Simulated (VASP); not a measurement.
# SiO2 (Fm-3m) in VASP: further runs

Runs on SiO2. Level: r2SCAN. Tasks: single point, relaxation of cell and atoms.

All numbers are computed with VASP 6.6.1; they aren't measurements. Logs are shortened: lines on timing, memory, paths and dates and some standing lists are left out, and cuts for length are marked.

## 1. The cell of the first run

The structure is cubic, space group Fm-3m (No. 225). The conventional cell has a = 4.528 Å, b = 4.528 Å, c = 4.528 Å, α = 90.00°, β = 90.00°, γ = 90.00°. Si (site symmetry m-3m) has 8 O at 1.96 Å within 2.6 Å. O (site symmetry -43m) has 4 Si at 1.96 Å and 6 O at 2.26 Å within 2.6 Å.

## 2. Single point, r2SCAN

POSCAR reads:

```
SiO2
1.0
    0.0000000000      2.2641470185      2.2641470185
    2.2641470185      0.0000000000      2.2641470185
    2.2641470185      2.2641470185      0.0000000000
Si O
1 2
Direct
    0.0000000000      0.0000000000      0.0000000000
    0.2500000000      0.2500000000      0.2500000000
    0.7500000000      0.7500000000      0.7500000000
```

INCAR.step1 reads:

```
PREC = Accurate
ENCUT = 520
ISMEAR = 0
SIGMA = 0.02
LREAL = F
LASPH = T
NELM = 60
NBANDS = 15
GGA = PE
ALGO = Normal
EDIFF = 1E-4
LWAVE = T
LCHARG = F
```

INCAR.step2 reads:

```
PREC = Accurate
ENCUT = 520
EDIFF = 1E-6
ISMEAR = 0
SIGMA = 0.02
LREAL = F
LASPH = T
NELM = 60
ALGO = Normal
ISIF = 2
LWAVE = F
LCHARG = T
METAGGA = R2SCAN
LMIXTAU = T
LELF = T
LVHAR = T
NBANDS = 15
ISTART = 1
```

KPOINTS reads:

```
Automatic mesh
0
Gamma
  10 10 10
```

Potentials or basis: VASP PAW PBE potentials, release 64 (Si, O).

Command:

```bash
> cat potpaw_PBE.64/Si/POTCAR potpaw_PBE.64/O/POTCAR > POTCAR
> cp INCAR.step1 INCAR
> mpirun -np 1 vasp_std > vasp.out
> cp INCAR.step2 INCAR
> mpirun -np 1 vasp_std > vasp.out
```

OUTCAR:

```text
PREC = Accurate
   ENCUT = 520
   EDIFF = 1E-6
   ISMEAR = 0
   LREAL = F
   LASPH = T
   NELM = 60
   ISIF = 2
   METAGGA = R2SCAN
   ISTART = 1

 ion  position               nearest neighbor table
   1  0.000  0.000  0.000-   3 1.96   3 1.96   3 1.96   2 1.96   3 1.96   2 1.96   2 1.96   2 1.96

   2  0.250  0.250  0.250-   1 1.96   1 1.96   1 1.96   1 1.96
   3  0.750  0.750  0.750-   1 1.96   1 1.96   1 1.96   1 1.96

  LATTYP: Found a face centered cubic cell.
 ALAT       =     4.5282940370

  Lattice vectors:

 A1 = (   0.0000000000,   2.2641470185,   2.2641470185)
 A2 = (   2.2641470185,   0.0000000000,   2.2641470185)
 A3 = (   2.2641470185,   2.2641470185,   0.0000000000)

Analysis of symmetry for initial positions (statically):
=====================================================================
 Subroutine PRICEL returns:
 Original cell was already a primitive cell.

 Routine SETGRP: Setting up the symmetry group for a
 face centered cubic supercell.

 Subroutine GETGRP returns: Found 48 space group operations
 (whereof 48 operations were pure point group operations)
 out of a pool of 48 trial point group operations.

The static configuration has the point symmetry O_h .

Analysis of symmetry for dynamics (positions and initial velocities):
=====================================================================
 Subroutine PRICEL returns:
 Original cell was already a primitive cell.

 Routine SETGRP: Setting up the symmetry group for a
 face centered cubic supercell.

 Subroutine GETGRP returns: Found 48 space group operations
 (whereof 48 operations were pure point group operations)
 out of a pool of 48 trial point group operations.

The dynamic configuration has the point symmetry O_h .

 Subroutine INISYM returns: Found 48 space group operations
 (whereof 48 operations are pure point group operations),
 and found     1 'primitive' translations

----------------------------------------------------------------------------------------

                                     Primitive cell

  volume of cell :      23.2137

  direct lattice vectors                    reciprocal lattice vectors
     0.000000000  2.264147019  2.264147019    -0.220833716  0.220833716  0.220833716
     2.264147019  0.000000000  2.264147019     0.220833716 -0.220833716  0.220833716
     2.264147019  2.264147019  0.000000000     0.220833716  0.220833716 -0.220833716

  length of vectors
     3.201987421  3.201987421  3.201987421     0.382495216  0.382495216  0.382495216

[... 89 lines left out ...]
   ISYM   =      2    0-nonsym 1-usesym 2-fastsym
   POTIM  = 0.5000    time-step for ionic-motion
   TEBEG  =    0.0;   TEEND  =   0.0 temperature during run
   PSTRESS=    0.0 pullay stress
   NELECT =      16.0000    total number of electrons
   NUPDOWN=      -1.0000    fix difference up-down
   EMIN   =  10.00;   EMAX   =-10.00  energy-range for DOS
   EFERMI =   0.00;   METHOD = LEGACY
   ISMEAR =     0;   SIGMA  =   0.02  broadening in eV -4-tet -1-fermi 0-gaus
   EFERMI_NEDOS =   21; number of points for ismear=-14 and -15
   IALGO  =     38    algorithm
   IMIX   =      4    mixing-type and parameters
     AMIX     =   0.40;   BMIX     =  1.00
     AMIX_MAG =   1.60;   BMIX_MAG =  1.00
  volume/ion in A,a.u.               =       7.74        52.22
  Fermi-wavevector in a.u.,A,eV,Ry     =   1.446106  2.732745 28.452820  2.091223
  Thomas-Fermi vector in A             =   2.564212
   LORBIT       =      0    0 simple, 1 ext, 2 COOP (PROOUT), +10 PAW based schemes
   METAGGA = R2SCAN    functional components
   LHFCALC =     F    Hartree Fock is set to
   AEXX    =    0.0000 exact exchange contribution
   IVDW    =     0    specifies the selected vdW correction
   LEPSILON=     F    determine dielectric tensor
   LRPA    =     F    only Hartree local field effects (RPA)
 non-spin polarized calculation
 Gauss-broadening in eV      SIGMA  =   0.02
  energy-cutoff  :      520.00
  volume of cell :       23.21
 maximum number of plane-waves:       636
   NGX = 11   NGY = 11   NGZ = 11

 number of electron      16.0000014 magnetization

 Free energy of the ion-electron system (eV)
  ---------------------------------------------------
  ext. energy  EPLUGINS =         0.00000000
  ---------------------------------------------------
  free energy    TOTEN  =       -25.77970253 eV

  energy without entropy =      -25.77970253  energy(sigma->0) =      -25.77970253

 E-fermi :   9.5895     XC(G=0): -13.0895

 val. band max:        9.3982999363   @ k =   0.5000   0.5000   0.0000
 cond. band min:      12.0766237731   @ k =   0.5000   0.5000   0.0000
 fundamental gap:      2.6783238369
 Fermi energy:         9.5894652770

 k-point     1 :       0.0000    0.0000    0.0000
  band No.  band energies     occupation
      1     -14.6880      2.00000
      2      -7.7562      2.00000
      3       3.3457      2.00000
      4       3.3457      2.00000
      5       3.3457      2.00000
      6       7.0329      2.00000
      7       7.0329      2.00000
      8       7.0329      2.00000
      9      12.3199      0.00000
     10      16.0864      0.00000
     11      16.0864      0.00000
     12      16.0864      0.00000
     13      22.8681      0.00000
     14      22.8681      0.00000
[... 401 lines left out ...]
      2      -9.5211      2.00000
      3      -0.5505      2.00000
      4       1.4219      2.00000
      5       1.4621      2.00000
      6       7.7201      2.00000
      7       7.9033      2.00000
      8       7.9894      2.00000
      9      12.9522      0.00000
     10      17.4646      0.00000
     11      21.5317      0.00000
     12      21.6143      0.00000
     13      22.7434      0.00000
     14      26.1414      0.00000
     15      30.1198      0.00000

 [... further k-points ...]
[... 5 lines left out ...]
  --------------------------------------------------------------------------------------
  -------------------------------------------------------------------------------------
  Total        0.0845677      0.0845677      0.0845677      0.0000000      0.0000000     -0.0000000
  in kB        5.8367540      5.8367540      5.8367540      0.0000000      0.0000000     -0.0000000
  external PRESSURE =       5.8367540 kB  Pullay stress =       0.0000000 kB

 VOLUME and BASIS-vectors are now :
 -----------------------------------------------------------------------------
  energy-cutoff  :      520.00
  volume of cell :       23.21
      direct lattice vectors                 reciprocal lattice vectors
     0.000000000  2.264147019  2.264147019    -0.220833716  0.220833716  0.220833716
     2.264147019  0.000000000  2.264147019     0.220833716 -0.220833716  0.220833716
     2.264147019  2.264147019  0.000000000     0.220833716  0.220833716 -0.220833716

 POSITION                                       TOTAL-FORCE (eV/Angst)
 -----------------------------------------------------------------------------------
      0.00000      0.00000      0.00000         0.000000      0.000000     -0.000000
      1.13207      1.13207      1.13207        -0.000000      0.000000     -0.000000
      3.39622      3.39622      3.39622         0.000000     -0.000000      0.000000
 -----------------------------------------------------------------------------------
    total drift:                                0.000000      0.000000      0.000000

  FREE ENERGIE OF THE ION-ELECTRON SYSTEM (eV)
  ---------------------------------------------------
  free  energy   TOTEN  =       -25.7797025330 eV

  energy  without entropy=      -25.7797025330  energy(sigma->0) =      -25.77970253
```

It took 20 s on 1 thread of Intel Xeon 6975P-C (Granite Rapids), shared host; peak memory 0.14 GiB.

What came out:

```yaml
Free_energy: -25.7797 eV
Pressure: 0.6 GPa
Band_gap_on_the_k_mesh: 2.68 eV, direct
```

Caveat: the PAW data sets were made with another functional, which shifts forces and pressure a little.

## 3. Relaxation of cell and atoms, r2SCAN

POSCAR is that of step 2.

INCAR.step1 reads:

```
SYSTEM = SiO2
  PREC = Accurate
  ENCUT = 600
  ISMEAR = 0
  SIGMA = 0.02
  LREAL = .FALSE.
  LASPH = .TRUE.
  NELM = 80
  GGA = PE
  ALGO = Normal
  EDIFF = 1E-4
  LWAVE = .TRUE.
  LCHARG = .FALSE.
```

INCAR.step2 reads:

```
SYSTEM = SiO2
  PREC = Accurate
  ENCUT = 600
  EDIFF = 1E-6
  ISMEAR = 0
  SIGMA = 0.02
  LREAL = .FALSE.
  LASPH = .TRUE.
  NELM = 80
  ALGO = Normal
  ISIF = 3
  LWAVE = .FALSE.
  LCHARG = .FALSE.
  METAGGA = R2SCAN
  LMIXTAU = .TRUE.
  IBRION = 2
  NSW = 80
  EDIFFG = -0.01
  ISTART = 1
```

KPOINTS reads:

```
Automatic mesh
0
G
  10 10 10
  0 0 0
```

Potentials or basis: VASP PAW PBE potentials, release 64 (Si, O).

Command:

```bash
> cat potpaw_PBE.64/Si/POTCAR potpaw_PBE.64/O/POTCAR > POTCAR
> cp INCAR.step1 INCAR
> mpirun -np 1 vasp_std > vasp.out
> cp INCAR.step2 INCAR
> mpirun -np 1 vasp_std > vasp.out
```

OUTCAR:

```text
SYSTEM = SiO2
   PREC = Accurate
   ENCUT = 600
   EDIFF = 1E-6
   ISMEAR = 0
   LREAL = .FALSE.
   LASPH = .TRUE.
   NELM = 80
   ISIF = 3
   METAGGA = R2SCAN
   IBRION = 2
   NSW = 80
   EDIFFG = -0.01
   ISTART = 1

 ion  position               nearest neighbor table
   1  0.000  0.000  0.000-   3 1.96   3 1.96   3 1.96   2 1.96   3 1.96   2 1.96   2 1.96   2 1.96

   2  0.250  0.250  0.250-   1 1.96   1 1.96   1 1.96   1 1.96
   3  0.750  0.750  0.750-   1 1.96   1 1.96   1 1.96   1 1.96

[... 550 lines left out ...]
     10      17.4635      0.00000
     11      21.5305      0.00000
     12      21.6131      0.00000

 [... further k-points ...]
[... 5 lines left out ...]
  --------------------------------------------------------------------------------------
  -------------------------------------------------------------------------------------
  Total        0.0199771      0.0199771      0.0199771      0.0000000      0.0000000     -0.0000000
  in kB        1.3787906      1.3787906      1.3787906      0.0000000      0.0000000     -0.0000000
  external PRESSURE =       1.3787906 kB  Pullay stress =       0.0000000 kB

 VOLUME and BASIS-vectors are now :
 -----------------------------------------------------------------------------
  energy-cutoff  :      600.00
  volume of cell :       23.21
      direct lattice vectors                 reciprocal lattice vectors
     0.000000000  2.264147019  2.264147019    -0.220833716  0.220833716  0.220833716
     2.264147019  0.000000000  2.264147019     0.220833716 -0.220833716  0.220833716
     2.264147019  2.264147019  0.000000000     0.220833716  0.220833716 -0.220833716

 POSITION                                       TOTAL-FORCE (eV/Angst)
 -----------------------------------------------------------------------------------
      0.00000      0.00000      0.00000         0.000000      0.000000     -0.000000
      1.13207      1.13207      1.13207         0.000000      0.000000      0.000000
      3.39622      3.39622      3.39622        -0.000000     -0.000000     -0.000000
 -----------------------------------------------------------------------------------
    total drift:                                0.000000      0.000000      0.000000

  FREE ENERGIE OF THE ION-ELECTRON SYSTEM (eV)
  ---------------------------------------------------
  free  energy   TOTEN  =       -25.7879096157 eV

  energy  without entropy=      -25.7879096157  energy(sigma->0) =      -25.78790962

 reached required accuracy - stopping structural energy minimisation
```

OUTCAR.step1:

```text
SYSTEM = SiO2
   PREC = Accurate
   ENCUT = 600
   ISMEAR = 0
   LREAL = .FALSE.
   LASPH = .TRUE.
   NELM = 80
[... 585 lines left out ...]
      0.00000      0.00000      0.00000        -0.000000     -0.000000     -0.000000
      1.13207      1.13207      1.13207         0.000000      0.000000      0.000000
      3.39622      3.39622      3.39622        -0.000000     -0.000000     -0.000000
 -----------------------------------------------------------------------------------
    total drift:                                0.000000      0.000000      0.000000

  FREE ENERGIE OF THE ION-ELECTRON SYSTEM (eV)
  ---------------------------------------------------
  free  energy   TOTEN  =       -19.9076459131 eV

  energy  without entropy=      -19.9076459131  energy(sigma->0) =      -19.90764591
```

Run time: 37 s. Hardware: 1 thread of Intel Xeon 6975P-C (Granite Rapids), shared host; peak memory 0.16 GiB.

What came out:

| Property | Result |
| --- | --- |
| Free energy | -25.7879 eV |
| Pressure after relaxing | 0.1 GPa |
| Band gap on the k mesh | 2.68 eV, direct |

Final structure:
```xyz
3
Lattice="0.0000 2.2641 2.2641 2.2641 0.0000 2.2641 2.2641 2.2641 0.0000" Properties=species:S:1:pos:R:3 pbc="T T T"
Si    0.0000    0.0000    0.0000
O     1.1321    1.1321    1.1321
O     3.3962    3.3962    3.3962
```

Levels at points of the mesh, in eV from the valence-band top:
```tsv
k point	band 5	band 6	band 7	band 8	band 9	band 10	band 11	band 12
(0.00, 0.00, 0.00)	-6.05	-2.37	-2.37	-2.37	2.92	6.69	6.69	6.69
(0.50, 0.00, 0.00)	-5.42	-5.26	-4.66	-4.66	6.86	10.58	11.07	11.07
(0.50, 0.50, 0.00)	-8.42	-1.05	-1.05	0.00	2.68	9.15	12.09	13.93
```

Caveat: the relaxation stopped at its first step, so nothing moved; the PAW data sets were made with another functional, which shifts forces and pressure a little. A k mesh can miss the band edges.

## 4. Single point, r2SCAN

POSCAR reads:

```
SiO2
1.0
    0.0000000000      2.2641470185     -2.2641470185
    4.5282940370      0.0000000000      0.0000000000
   -2.2641470185     -4.5282940370     -2.2641470185
Si O
3 6
Direct
    0.3333333333      0.3333333333      0.6666666667
    0.6666666667      0.6666666667      0.3333333333
    1.0000000000      1.0000000000      0.0000000000
    0.1666666667      0.4166666667      0.3333333333
    0.5000000000      0.7500000000      0.0000000000
    0.8333333333      0.0833333333      0.6666666667
    0.8333333333      0.5833333333      0.6666666667
    0.1666666667      0.9166666667      0.3333333333
    0.5000000000      0.2500000000      0.0000000000
```

INCAR.step1 reads:

```
SYSTEM = SiO2
ALGO = Normal
EDIFF = 1E-4
ENCUT = 520
GGA = PE
ISMEAR = 0
LASPH = .True.
LCHARG = .False.
LREAL = .False.
LWAVE = .True.
NBANDS = 34
NELM = 60
PREC = Accurate
SIGMA = 0.02
```

INCAR.step2 reads:

```
SYSTEM = SiO2
ALGO = Normal
EDIFF = 1E-6
ENCUT = 520
ISIF = 2
ISMEAR = 0
ISTART = 1
LASPH = .True.
LCHARG = .True.
LELF = .True.
LMIXTAU = .True.
LREAL = .False.
LVHAR = .True.
LWAVE = .False.
METAGGA = R2SCAN
NBANDS = 34
NELM = 60
PREC = Accurate
SIGMA = 0.02
```

KPOINTS reads:

```
k-points
0
Gamma
  8 8 8
  0 0 0
```

Command:

```bash
> cat potpaw_PBE.64/Si/POTCAR potpaw_PBE.64/O/POTCAR > POTCAR
> cp INCAR.step1 INCAR
> mpirun -np 1 vasp_std > vasp.out
> cp INCAR.step2 INCAR
> mpirun -np 1 vasp_std > vasp.out
```

Wall time 5.1 min (1 thread of Intel Xeon 6975P-C (Granite Rapids), shared host); peak memory 0.29 GiB.

The run converged. Its results:

```
Free energy            : -77.3397 eV
Pressure               : 0.6 GPa
Band gap on the k mesh : 2.68 eV
```

Levels at points of the mesh, in eV from the valence-band top:
```tsv
k point	band 20	band 21	band 22	band 23	band 24	band 25	band 26	band 27	band 28	band 29
(0.00, 0.00, 0.00)	-2.37	-2.37	-2.37	-0.53	-0.53	2.92	5.79	5.79	6.69	6.69
(0.50, 0.00, 0.00)	-1.05	-1.05	-1.05	-1.05	0.00	2.68	5.03	5.03	8.76	8.76
(0.00, 0.50, 0.00)	-3.54	-2.47	-2.47	-2.22	-2.22	4.81	4.81	6.86	7.42	7.42
(0.50, 0.50, 0.00)	-4.66	-1.43	-1.43	-0.95	-0.95	5.93	5.93	6.86	9.30	9.30
(0.00, 0.00, 0.50)	-1.67	-1.67	-1.05	-1.05	0.00	2.68	5.35	5.35	7.64	7.64
```

Caveat: the PAW data sets were made with another functional, which shifts forces and pressure a little. A k mesh can miss the band edges.

## 5. The runs side by side

| task | cell | k mesh | cutoff (eV) | gap on the mesh (eV) | pressure (GPa) |
| --- | --- | --- | --- | --- | --- |
| single point | a = 3.202 Å, angles 60.0°, 3 atoms | 10 × 10 × 10 | 520 | 2.68 | 0.6 |
| relaxation of cell and atoms | relaxed from a = 3.202 Å, angles 60.0°, 3 atoms | 10 × 10 × 10 | 600 | 2.68 | 0.1 |
| single point | a = 3.202, b = 4.528, c = 5.546 Å, angles 114.1, 106.8, 90.0°, 9 atoms | 8 × 8 × 8 | 520 | 2.68 | 0.6 |

Alike in all rows: level r2SCAN; potentials or basis VASP PAW PBE potentials, release 64 (Si, O); no spin polarisation; smearing gaussian 0.02 eV.

Caveats: the PAW data sets were made with another functional, which shifts forces and pressure a little; the relaxation stopped at its first step, so nothing moved (some runs).

Total energies depend on the potentials used, so only differences within one code and one set of settings carry meaning.
